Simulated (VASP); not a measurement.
GaP, 2 atoms in the cell. It takes space group Imm2 (No. 44, orthorhombic). The conventional cell has a = 3.835 Å, b = 3.873 Å, c = 5.450 Å, α = 90.00°, β = 90.00°, γ = 90.00°. Within 3.1 Å of Ga (site symmetry mm2) lie 4 P at 2.35 to 2.37 Å. P (site symmetry mm2) has 4 Ga at 2.35 to 2.37 Å within 3.1 Å. 

* Program: VASP 6.6.1
* Task: single point
* Functional: PBE
* Potentials or basis: VASP PAW PBE potentials, release 64 (Ga_d, P)
* Cutoff: 500 eV
* k mesh: 6 × 6 × 6
* Occupations: fermi-dirac, width 0.05 eV
* Spin: no spin polarisation
* Dipole correction: no
* Further INCAR settings: ALGO = Normal; EDIFF = 1e-06; NBANDS = 16

Potentials or basis: VASP PAW PBE potentials, release 64 (Ga_d, P).

Command:

```sh
$ cat potpaw_PBE.64/Ga_d/POTCAR potpaw_PBE.64/P/POTCAR > POTCAR
$ mpirun -np 1 vasp_std > vasp.out
```

Hardware: 1 thread of AMD EPYC 7R13 (shared host).

**Question.** How long does it take, and how much memory?

**Answer.** It took 59 s on 1 thread of AMD EPYC 7R13, with other jobs on the host, peak memory 0.14 GiB. Counts: scf iterations 12, k points 46.
